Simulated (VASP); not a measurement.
# SnO in VASP: single point with PBE+D3(BJ)

Aim: the single point of SnO with PBE+D3(BJ).

All numbers are computed with VASP 6.6.1; they aren't measurements. Logs are shortened: lines on timing, memory, paths and dates and some standing lists are left out, and cuts for length are marked.

## 1. The cell of the first run

The cell holds a slab with vacuum, 8 atoms: a = 3.940 Å, b = 3.376 Å, c = 22.827 Å, α = 90.00°, β = 90.00°, γ = 90.00°.

## 2. Single point, PBE+D3(BJ)

File INCAR:

```
PREC     = Accurate       # precision mode
ENCUT    = 520            # plane-wave cutoff, eV
EDIFF    = 1E-6           # SCF threshold, eV
ISMEAR   = 0              # smearing method
SIGMA    = 0.05           # smearing width, eV
LREAL    = False          # projectors in reciprocal space
LASPH    = True           # aspherical terms in the spheres
NELM     = 120            # most SCF steps
ALGO     = Normal         # electronic algorithm
ISIF     = 2              # what is computed and relaxed
LWAVE    = False          # write WAVECAR
LCHARG   = False          # write CHGCAR
LDIPOL   = True         
IDIPOL   = 3            
DIPOL    = 0.5 0.5 0.400
GGA      = PE             # functional
IVDW     = 12             # dispersion correction
NBANDS   = 50             # bands
GGA_COMPAT= False        
NELMDL   = -8
```

File KPOINTS:

```
Automatic mesh
0
Gamma
  7 8 1
```

File POSCAR:

```
SnO
1.0
    3.9397257363      0.0000000000      0.0000000000
    0.0000000000      3.3762903393      0.0000000000
    0.0000000000      0.0000000000     22.8268120960
Sn O
4 4
Direct
    0.1289479772      0.2500000000      0.3137541509
    0.6289479772      0.7500000000      0.1971365945
   -0.2460520228      0.0000000000      0.6023640360
    0.2539479772      0.5000000000      0.4857649557
    0.4310520228      0.7500000000      0.2848266621
   -0.0689479772      0.2500000000      0.2260781602
    0.0560520228      0.5000000000      0.5733535723
   -0.4439479772      0.0000000000      0.5147633281
```

Potentials or basis: VASP PAW PBE potentials, release 64 (Sn_d, O).

Started as:

```console
cat potpaw_PBE.64/Sn_d/POTCAR potpaw_PBE.64/O/POTCAR > POTCAR
mpirun -np 1 vasp_std > vasp.out
```

OUTCAR:

```text
PREC = Accurate
   ENCUT = 520
   EDIFF = 1E-6
   ISMEAR = 0
   LREAL = False
   LASPH = True
   NELM = 120
   ISIF = 2
   GGA = PE
   IVDW = 12
   NELMDL = -8
 IVDW          = 12

 ion  position               nearest neighbor table
   1  0.129  0.250  0.314-   6 2.15   5 2.17   5 2.17   2 3.72   2 3.72   2 3.72   2 3.72
   2  0.629  0.750  0.197-   5 2.15   6 2.17   6 2.17   1 3.72   1 3.72   1 3.72   1 3.72
   3  0.754  0.000  0.602-   8 2.15   7 2.17   7 2.17   4 3.72   4 3.72   4 3.72   4 3.72
   4  0.254  0.500  0.486-   7 2.15   8 2.17   8 2.17   3 3.72   3 3.72   3 3.72   3 3.72
   5  0.431  0.750  0.285-   2 2.15   1 2.17   1 2.17
   6  0.931  0.250  0.226-   1 2.15   2 2.17   2 2.17
   7  0.056  0.500  0.573-   4 2.15   3 2.17   3 2.17
   8  0.556  0.000  0.515-   3 2.15   4 2.17   4 2.17

  LATTYP: Found a simple orthorhombic cell.
 ALAT       =     3.3762903393
 B/A-ratio  =     1.1668800193
 C/A-ratio  =     6.7609150286

  Lattice vectors:

 A1 = (   0.0000000000,  -3.3762903393,   0.0000000000)
 A2 = (   3.9397257363,   0.0000000000,   0.0000000000)
 A3 = (   0.0000000000,   0.0000000000,  22.8268120960)

Analysis of symmetry for initial positions (statically):
=====================================================================
 Subroutine PRICEL returns:
 Original cell was already a primitive cell.

 Routine SETGRP: Setting up the symmetry group for a
 simple orthorhombic supercell.

 Subroutine GETGRP returns: Found  1 space group operations
 (whereof  1 operations were pure point group operations)
 out of a pool of  8 trial point group operations.

The static configuration has the point symmetry C_1 .

Analysis of symmetry for dynamics (positions and initial velocities):
=====================================================================
 Subroutine PRICEL returns:
 Original cell was already a primitive cell.

 Routine SETGRP: Setting up the symmetry group for a
 simple orthorhombic supercell.

 Subroutine GETGRP returns: Found  1 space group operations
 (whereof  1 operations were pure point group operations)
 out of a pool of  8 trial point group operations.

The dynamic configuration has the point symmetry C_1 .

 Subroutine INISYM returns: Found  1 space group operations
 (whereof  1 operations are pure point group operations),
 and found     1 'primitive' translations

----------------------------------------------------------------------------------------

                                     Primitive cell

  volume of cell :     303.6344

  direct lattice vectors                    reciprocal lattice vectors
     3.939725736  0.000000000  0.000000000     0.253824775  0.000000000  0.000000000
     0.000000000  3.376290339  0.000000000     0.000000000  0.296183059  0.000000000
     0.000000000  0.000000000 22.826812096     0.000000000  0.000000000  0.043808132

  length of vectors
     3.939725736  3.376290339 22.826812096     0.253824775  0.296183059  0.043808132

  position of ions in fractional coordinates (direct lattice)
     0.128947977  0.250000000  0.313754151
     0.628947977  0.750000000  0.197136595
     0.753947977  0.000000000  0.602364036
     0.253947977  0.500000000  0.485764956
     0.431052023  0.750000000  0.284826662
     0.931052023  0.250000000  0.226078160
     0.056052023  0.500000000  0.573353572
     0.556052023  0.000000000  0.514763328

  ion indices of the primitive-cell ions
   primitive index   ion index
                 1           1
                 2           2
                 3           3
                 4           4
                 5           5
                 6           6
                 7           7
                 8           8

----------------------------------------------------------------------------------------

 KPOINTS: Automatic mesh

Automatic generation of k-mesh.
 Grid dimensions read from file:
 generate k-points for:    7    8    1

 Generating k-lattice:

  Cartesian coordinates                     Fractional coordinates (reciprocal lattice)
     0.036260682  0.000000000  0.000000000     0.142857143  0.000000000  0.000000000
     0.000000000  0.037022882  0.000000000     0.000000000  0.125000000  0.000000000
     0.000000000  0.000000000  0.043808132     0.000000000  0.000000000  1.000000000

  Length of vectors
     0.036260682  0.037022882  0.043808132

  Shift w.r.t. Gamma in fractional coordinates (k-lattice)
     0.000000000  0.000000000  0.000000000

 Subroutine IBZKPT returns following result:
 ===========================================

 Found     29 irreducible k-points:

 Following reciprocal coordinates:
            Coordinates               Weight
  0.000000  0.000000  0.000000      1.000000
  0.142857  0.000000  0.000000      2.000000
  0.285714  0.000000  0.000000      2.000000
  0.428571  0.000000  0.000000      2.000000
  0.000000  0.125000  0.000000      2.000000
  0.142857  0.125000  0.000000      2.000000
[... 16 lines left out ...]
 -0.285714  0.375000  0.000000      2.000000
  0.428571  0.375000  0.000000      2.000000
 [... further k-points ...]
   k-points           NKPTS =     29   k-points in BZ     NKDIM =     29   number of bands    NBANDS=     50
   number of dos      NEDOS =    301   number of ions     NIONS =      8
   total plane-waves  NPLWV = 151200
   dimension x,y,z NGX =    30 NGY =   28 NGZ =  180
   dimension x,y,z NGXF=    60 NGYF=   56 NGZF=  360
   ions per type =               4   4
   NGX,Y,Z   is equivalent  to a cutoff of  12.66, 13.79, 13.11 a.u.
   NGXF,Y,Z  is equivalent  to a cutoff of  25.32, 27.57, 26.22 a.u.
 SYSTEM =  unknown system
   PREC   = accura    normal or accurate (medium, high low for compatibility)
   ISTART =      0    job   : 0-new  1-cont  2-samecut
   ICHARG =      2    charge: 1-file 2-atom 10-const
   ISPIN  =      1    spin polarized calculation?
   LNONCOLLINEAR =      F non collinear calculations
   LSORBIT =      F    spin-orbit coupling
   LASPH  =      T    aspherical Exc in radial PAW
   ENCUT  =  520.0 eV  38.22 Ry    6.18 a.u.   7.33  6.28 42.44*2*pi/ulx,y,z
   NELM   =    120;   NELMIN=  2; NELMDL= -8     # of ELM steps
   EDIFF  = 0.1E-05   stopping-criterion for ELM
   LREAL  =      F    real-space projection
   EDIFFG = 0.1E-04   stopping-criterion for IOM
   NSW    =      0    number of steps for IOM
   IBRION =     -1    ionic relax: 0-MD 1-quasi-New 2-CG
   NFREE  =      0    steps in history (QN), initial steepest desc. (CG)
   ISIF   =      2    stress and relaxation
   ISYM   =      2    0-nonsym 1-usesym 2-fastsym
   POTIM  = 0.5000    time-step for ionic-motion
   TEBEG  =    0.0;   TEEND  =   0.0 temperature during run
   PSTRESS=    0.0 pullay stress
   NELECT =      80.0000    total number of electrons
   NUPDOWN=      -1.0000    fix difference up-down
   EMIN   =  10.00;   EMAX   =-10.00  energy-range for DOS
   EFERMI =   0.00;   METHOD = LEGACY
   ISMEAR =     0;   SIGMA  =   0.05  broadening in eV -4-tet -1-fermi 0-gaus
   EFERMI_NEDOS =   21; number of points for ismear=-14 and -15
   IALGO  =     38    algorithm
   IMIX   =      4    mixing-type and parameters
     AMIX     =   0.40;   BMIX     =  1.00
     AMIX_MAG =   1.60;   BMIX_MAG =  1.00
  volume/ion in A,a.u.               =      37.95       256.13
  Fermi-wavevector in a.u.,A,eV,Ry     =   1.049513  1.983292 14.986511  1.101477
  Thomas-Fermi vector in A             =   2.184479
   LORBIT       =      0    0 simple, 1 ext, 2 COOP (PROOUT), +10 PAW based schemes
   GGA     = PE    functional components
   LHFCALC =     F    Hartree Fock is set to
   AEXX    =    0.0000 exact exchange contribution
   IVDW    =    12    specifies the selected vdW correction
   LEPSILON=     F    determine dielectric tensor
   LRPA    =     F    only Hartree local field effects (RPA)
 non-spin polarized calculation
 Gauss-broadening in eV      SIGMA  =   0.05
  energy-cutoff  :      520.00
  volume of cell :      303.63
 maximum number of plane-waves:      8229
 NGX is ok and might be reduce to    30
   NGX = 15   NGY = 13   NGZ = 85

 dipolmoment           0.000000      0.000000      0.000002 electrons x Angstroem

 number of electron      80.0000010 magnetization

 dipolmoment           0.000000      0.000000     -0.005469 electrons x Angstroem

 Free energy of the ion-electron system (eV)
  ---------------------------------------------------
  ext. energy  EPLUGINS =         0.00000000
  ---------------------------------------------------
  free energy    TOTEN  =       -44.74592034 eV

  energy without entropy =      -44.74592034  energy(sigma->0) =      -44.74592034

 E-fermi :   0.2367     XC(G=0):  -5.5561

 val. band max:       -0.0666076397   @ k =   0.2857   0.3750   0.0000
 cond. band min:       1.9766664177   @ k =   0.4286   0.0000   0.0000
 fundamental gap:      2.0432740574
 Fermi energy:         0.2367151382

 k-point     1 :       0.0000    0.0000    0.0000
  band No.  band energies     occupation
      1     -20.8629      2.00000
      2     -20.7873      2.00000
      3     -20.5538      2.00000
      4     -20.4891      2.00000
      5     -20.4785      2.00000
      6     -20.4506      2.00000
[... 42 lines left out ...]
     49       6.0242      0.00000
     50       6.3576      0.00000

 k-point     2 :       0.1429    0.0000    0.0000
  band No.  band energies     occupation
      1     -20.8523      2.00000
      2     -20.7767      2.00000
      3     -20.5698      2.00000
      4     -20.4947      2.00000
      5     -20.4825      2.00000
      6     -20.4518      2.00000
[... 1158 lines left out ...]
 k-point    24 :       0.4286    0.3750    0.0000
  band No.  band energies     occupation
      1     -20.8470      2.00000
      2     -20.8263      2.00000
      3     -20.7718      2.00000
      4     -20.7492      2.00000
      5     -20.4582      2.00000
      6     -20.4558      2.00000
[... 42 lines left out ...]
     49       6.1997      0.00000
     50       6.5839      0.00000

 [... further k-points ...]

------------------------ aborting loop because EDIFF is reached ----------------------------------------

 vacuum level on the upper side and lower side of the slab       (xc-potential included)        -0.166        -0.089

 Edisp (eV)   -1.34064

 E8    (eV) :    -0.5952

  FORCE on cell =-STRESS in cart. coord.  units (eV):
  Direction    XX          YY          ZZ          XY          YZ          ZX
  --------------------------------------------------------------------------------------
  -------------------------------------------------------------------------------------
  Total       0.12137     0.20539     0.26505     0.02758     0.21954     0.13541
  in kB       0.64044     1.08378     1.39856     0.14553     1.15846     0.71452
  external pressure =        1.04 kB  Pullay stress =        0.00 kB

 VOLUME and BASIS-vectors are now :
 -----------------------------------------------------------------------------
  energy-cutoff  :      520.00
  volume of cell :      303.63
      direct lattice vectors                 reciprocal lattice vectors
     3.939725736  0.000000000  0.000000000     0.253824775  0.000000000  0.000000000
     0.000000000  3.376290339  0.000000000     0.000000000  0.296183059  0.000000000
     0.000000000  0.000000000 22.826812096     0.000000000  0.000000000  0.043808132

 POSITION                                       TOTAL-FORCE (eV/Angst)
 -----------------------------------------------------------------------------------
      0.50802      0.84407      7.16201        -0.088186     -0.032441      0.080888
      2.47788      2.53222      4.50000        -0.044680     -0.003333     -0.080370
      2.97035      0.00000     13.75005        -0.041398      0.003612      0.081597
      1.00049      1.68815     11.08847        -0.027759      0.030055     -0.079474
      1.69823      2.53222      6.50168         0.059080     -0.020344     -0.000358
      3.66809      0.84407      5.16064         0.039075      0.005996      0.000768
      0.22083      1.68815     13.08783         0.032416     -0.006041     -0.001654
      2.19069      0.00000     11.75041         0.071451      0.022496     -0.001396
 -----------------------------------------------------------------------------------
    total drift:                                0.000165      0.000006     -0.000134

  FREE ENERGIE OF THE ION-ELECTRON SYSTEM (eV)
  ---------------------------------------------------
  free  energy   TOTEN  =       -46.0865575691 eV

  energy  without entropy=      -46.0865575691  energy(sigma->0) =      -46.08655757

 vacuum level on the upper side and lower side of the slab         4.973         5.053
```

Run time: 15 min. Hardware: 1 thread of Intel Xeon 6975P-C, shared host; peak memory 0.57 GiB.

Results:

* Free energy: -46.0866 eV
* Largest force: 0.124 eV/Å
* Band gap on the k mesh: 2.04 eV, indirect (least direct gap 2.28 eV)
* Dispersion energy per atom: -0.168 eV

Forces on the atoms (eV/Å):
```
Sn  -0.088 -0.032  0.081
Sn  -0.045 -0.003 -0.080
Sn  -0.041  0.004  0.082
Sn  -0.028  0.030 -0.079
O    0.059 -0.020  0.000
O    0.039  0.006  0.001
O    0.032 -0.006 -0.002
O    0.071  0.022 -0.001
```

Caveat: spin-orbit coupling is left out, which moves the levels of the heavy elements.
